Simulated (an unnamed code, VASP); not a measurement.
**SnO2: VASP beside the unnamed code**

INCAR

```
PREC = Accurate
ENCUT = 520
EDIFF = 1E-7
ISMEAR = 0
SIGMA = 0.05
LREAL = False
LASPH = True
NELM = 100
ALGO = Normal
ISIF = 2
LWAVE = False
LCHARG = False
GGA = PE
IVDW = 12
NBANDS = 35
```

Contents of KPOINTS:

```
Automatic mesh
0
Gamma
  8 6 6
```

POSCAR

```
SnO2
1.0
    1.6186264610     -2.8035432689      0.0000000000
    1.6186264610      0.9345144230      4.2918257460
   -4.8558793830     -2.8035432689      0.0000000000
Sn O
2 4
Direct
    0.5168043713      0.5000000000      0.0000000000
   -0.0168043713      0.5000000000      0.5000000000
    0.4920300375      0.7308000579      0.7436000193
    1.0079699625      0.7308000579      0.2436000193
    0.4920300375      0.2691999421      0.2563999807
    1.0079699625      0.2691999421      0.7563999807
```

Input for the unnamed code:

```yaml
crystal:
  lattice:
    - [1.618626461, -2.8035432689, 0.0]
    - [1.618626461, 0.934514423, 4.291825746]
    - [-4.855879383, -2.8035432689, 0.0]
  atoms:
    - { symbol: Sn, position: [0.5168043713, 0.5, 0.0] }
    - { symbol: Sn, position: [-0.0168043713, 0.5, 0.5] }
    - { symbol: O, position: [0.4920300375, 0.7308000579, 0.7436000193] }
    - { symbol: O, position: [1.0079699625, 0.7308000579, 0.2436000193] }
    - { symbol: O, position: [0.4920300375, 0.2691999421, 0.2563999807] }
    - { symbol: O, position: [1.0079699625, 0.2691999421, 0.7563999807] }
basis:
  ecutwfc: 520.0
kpoints:
  mp_grid: { grid: [8, 6, 6] }
hamiltonian:
  xc: pbe
  pseudopotentials: { kind: paw, paw: { folder: soft_1 } }
  dispersion: d3bj
scf:
  occupations: { method: gaussian, width: 0.05 }
output:
  forces: true
  stress: true
  eigenvalues: true
```

Change from the starting cell: mode 4 frozen in at -0.000 Å and mode 5 at -0.054 Å (largest displacements).

Alike in both runs: task single point; functional PBE; dispersion D3(BJ); k mesh 8 × 6 × 6; occupations gaussian, width 0.05 eV; no spin polarisation.

```csv
,VASP,unnamed code
version,VASP 6.6.1,unnamed code
potentials or method,"VASP PAW PBE potentials, release 64 (Sn_d, O)","scalar-relativistic, plane waves, PAW"
plane-wave cutoff (eV),520,520
valence electrons in the cell,52,52
```

The unnamed code gave:

```
gap on the k mesh at the Fermi level (eV)                     : 1.56
least direct gap on the mesh (eV)                             : 1.56
pressure (GPa)                                                : 0.1
traceless stress, the component that is largest in VASP (GPa) : 0.00
rms of the force components (eV/Å)                            : 0.208
```

Q: What did VASP give for the same quantities?

A: gap on the k mesh at the Fermi level (eV): 1.54; least direct gap on the mesh (eV): 1.54; pressure (GPa): 0.8; traceless stress, the component that is largest in VASP (GPa): -0.45; rms of the force components (eV/Å): 0.213.

Atom by atom the forces differ by 0.027 eV/Å (rms over components).

How long it took:

- unnamed code: 7.9 s of wall time on 2 threads of an AMD EPYC 7R43 (Zen 3), started by `dft run input.yaml --threads 2 --pin off --max-ram 4096MiB --backend cpu --events-out ev --progress --plain --runs-dir out`.

Each time is that of a single run on a shared host, so it is rough. A time includes anything else that the run computed. The unnamed code was a development build.
